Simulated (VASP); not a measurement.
A run of VASP 6.6.1 is set up as follows.

File POSCAR:

```
VMo2Se4
1.0
    0.0000000000      3.3630230000      0.0000000000
    6.1825170000      0.0000000000      0.0000000000
   -2.7834010000      1.6815120000     -6.0562270000
Se V Mo
4 1 2
Direct
    0.3675000000      0.9726000000      0.2650000000
    0.6325000000      0.0274000000      0.7350000000
    0.8938000000      0.4493000000      0.2124000000
    0.1062000000      0.5507000000      0.7876000000
    0.0000000000      0.0000000000      0.0000000000
    0.2561000000      0.6904000000      0.4878000000
    0.7439000000      0.3096000000      0.5122000000
```

The input INCAR.step1:

```
SYSTEM = VMo2Se4
  PREC = Accurate
  ENCUT = 520
  ISMEAR = -1
  SIGMA = 0.01
  LREAL = .False.
  LASPH = .True.
  NELM = 100
  NBANDS = 42
  GGA = PE
  ALGO = Normal
  EDIFF = 1E-4
  LWAVE = .True.
  LCHARG = .False.
```

The input INCAR.step2:

```
SYSTEM = VMo2Se4
  PREC = Accurate
  ENCUT = 520
  EDIFF = 1E-6
  ISMEAR = -1
  SIGMA = 0.01
  LREAL = .False.
  LASPH = .True.
  NELM = 100
  ALGO = Normal
  ISIF = 2
  LWAVE = .False.
  LCHARG = .True.
  METAGGA = R2SCAN
  LMIXTAU = .True.
  LELF = .True.
  LVHAR = .True.
  NBANDS = 42
  ISTART = 1
```

File KPOINTS:

```
regular mesh
0
Gamma
  6 3 6
  0 0 0
```

Potentials or basis: VASP PAW PBE potentials, release 64 (Se, V_sv, Mo_sv).

Command:

```sh
$ cat potpaw_PBE.64/Se/POTCAR potpaw_PBE.64/V_sv/POTCAR potpaw_PBE.64/Mo_sv/POTCAR > POTCAR
$ cp INCAR.step1 INCAR
$ mpirun -np 1 vasp_std > vasp.out
$ cp INCAR.step2 INCAR
$ mpirun -np 1 vasp_std > vasp.out
```

Predict the largest force.

0.813 eV/Å.

Estimate the pressure.

2.2 GPa.

Stress tensor (GPa, compression positive):
```
 1.78  0.00 -0.97
 0.00 -0.07  0.00
-0.97  0.00  4.83
```

Caveat: the PAW data sets were made with another functional, which shifts forces and pressure a little; an odd number of electrons without spin polarisation forces a metal; a magnetic or distorted state may lie lower; the run has no spin polarisation.

Time and hardware: the r2SCAN single point behind this (7 atoms in its input) needed 7.5 min on one MPI rank of AMD EPYC 9R45 (Zen 5). The host was shared with other jobs, which can slow a run.
